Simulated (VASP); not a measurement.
Crystal: Re.

```xyz
2
Lattice="2.7653 0.0000 0.0000 -1.3827 2.3949 0.0000 0.0000 0.0000 4.4736" Properties=species:S:1:pos:R:3 pbc="T T T"
Re    0.0000    1.5966    1.1184
Re    1.3827    0.7983    3.3552
```

* Program: VASP 6.6.1
* Task: relaxation of cell and atoms
* Functional: PBEsol
* Potentials or basis: VASP PAW PBE potentials, release 64 (Re)
* Cutoff: 600 eV
* k mesh: 18 × 18 × 10
* Occupations: gaussian, width 0.1 eV
* Spin: no spin polarisation

At the start: pressure -6.7 GPa; volume 14.81 Å³/atom.

Task: How do energy, volume and symmetry change on relaxing?

Result: Over 9 steps the energy falls by 5.4 meV/atom and the volume is 14.56 Å³/atom (-1.7 %); space group P6_3/mmc (No. 194, to 0.1 Å) before and after.

The path:
```tsv
step	energy change (eV)	largest force (eV/Å)	pressure (GPa)	volume (Å³)
1	0.0000	0.0000	-6.68	29.63
2	0.1979	0.0000	34.65	27.06
3	-0.0108	0.0000	-0.20	29.13
4	-0.0109	0.0000	-0.03	29.12
5	-0.0109	0.0000	0.11	29.11
6	-0.0109	0.0000	0.10	29.11
7	-0.0109	0.0000	0.11	29.11
8	-0.0109	0.0000	-0.33	29.14
9	-0.0109	0.0000	0.00	29.12
```

Final structure:
```yaml
crystal:
  lattice:
    - [2.75089, 0.00000, 0.00000]
    - [-1.37544, 2.38234, 0.00000]
    - [0.00000, 0.00000, 4.44301]
  atoms:
    - { symbol: Re, position: [0.33333, 0.66667, 0.25000] }
    - { symbol: Re, position: [0.66667, 0.33333, 0.75000] }
```

Caveat: the PAW data sets were made with another functional, which shifts forces and pressure a little.

Cost: the PBEsol cell relaxation behind this (2 atoms in its input) needed 4.3 min on one MPI rank of Intel Xeon 8481C. The command was `mpirun -np 1 vasp_std > vasp.out`. The host was shared with other jobs, which can slow a run.
